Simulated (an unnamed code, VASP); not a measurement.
# One calculation of C, two programs

The input POSCAR:

```
C
1.0
    0.0000000000      1.7469644787      1.7469644787
    1.7469644787      0.0000000000      1.7469644787
    1.7469644787      1.7469644787      0.0000000000
C
2
Direct
    0.7500000000      0.7500000000      0.7500000000
    0.5000000000      0.5000000000      0.5000000000
```

The input INCAR.step1:

```
PREC     = Accurate       # precision mode
ENCUT    = 520            # plane-wave cutoff, eV
EDIFF    = 1E-5           # SCF threshold, eV
ISMEAR   = -1             # smearing method
SIGMA    = 0.05           # smearing width, eV
LREAL    = False          # projectors in reciprocal space
LASPH    = True           # aspherical terms in the spheres
NELM     = 100            # most SCF steps
ALGO     = Normal         # electronic algorithm
ISIF     = 2              # what is computed and relaxed
LWAVE    = True           # write WAVECAR
GGA      = PE             # functional
NBANDS   = 11             # bands
```

INCAR.step2

```
PREC     = Accurate       # precision mode
ENCUT    = 520            # plane-wave cutoff, eV
EDIFF    = 1E-6           # SCF threshold, eV
ISMEAR   = -1             # smearing method
SIGMA    = 0.05           # smearing width, eV
LREAL    = False          # projectors in reciprocal space
LASPH    = True           # aspherical terms in the spheres
NELM     = 100            # most SCF steps
ALGO     = Normal         # electronic algorithm
ISIF     = 2              # what is computed and relaxed
LWAVE    = False          # write WAVECAR
LCHARG   = True           # write CHGCAR
GGA      = PE             # functional
LHFCALC  = True           # exact exchange
AEXX     = 0.25           # exact-exchange fraction
PRECFOCK = Normal       
LELF     = True           # ELF
LVHAR    = True         
ISTART   = 1            
NBANDS   = 11             # bands
```

File KPOINTS:

```
Automatic mesh
0
Gamma
  8 8 8
```

The input input:

```
crystal:
  lattice:
    - [0.0, 1.7469644787, 1.7469644787]
    - [1.7469644787, 0.0, 1.7469644787]
    - [1.7469644787, 1.7469644787, 0.0]
  atoms:
    - { symbol: C, position: [0.75, 0.75, 0.75] }
    - { symbol: C, position: [0.5, 0.5, 0.5] }
hamiltonian:
  xc: pbe0
  pseudopotentials: { kind: paw }
kpoints:
  mp_grid: { grid: [8, 8, 8] }
scf:
  occupations: { method: fermi_dirac, width: 0.05 }
output:
  forces: true
  stress: true
  eigenvalues: true
  write_density: true
  write_potential: true
  elf: true
  volumetric_format: npy
```

Alike in both runs: task single point; functional PBE0; k mesh 8 × 8 × 8; occupations fermi-dirac, width 0.05 eV; no spin polarisation.

```csv
,VASP,unnamed code
version,VASP 6.6.1,unnamed code
potentials or method,"VASP PAW PBE potentials, release 64 (C)",unnamed-code PAW
plane-wave cutoff (eV),520,420
valence electrons in the cell,8,8
```

The unnamed code gave:

* gap on the k mesh at the Fermi level (eV): 6.19
* least direct gap on the mesh (eV): 7.89
* pressure (GPa): 22.2

What did VASP give for the same quantities?

gap on the k mesh at the Fermi level (eV): 6.20; least direct gap on the mesh (eV): 7.90; pressure (GPa): 23.3.

How long it took:

|  | VASP | unnamed code |
| --- | --- | --- |
| wall time | not given | 17 s |
| run on | 1 core | 2 threads |
| processor | AMD EPYC 9R45 (Zen 5) | AMD EPYC 7R13 (Zen 3) |
| GPUs | none | 1 NVIDIA H100 GPU |
| launch command | `mpirun -np 1 vasp_std > vasp.out` | not recorded |

Each time is that of a single run on a shared host, so it is rough. A run may also have computed things that aren't shown. The unnamed code was a development build.
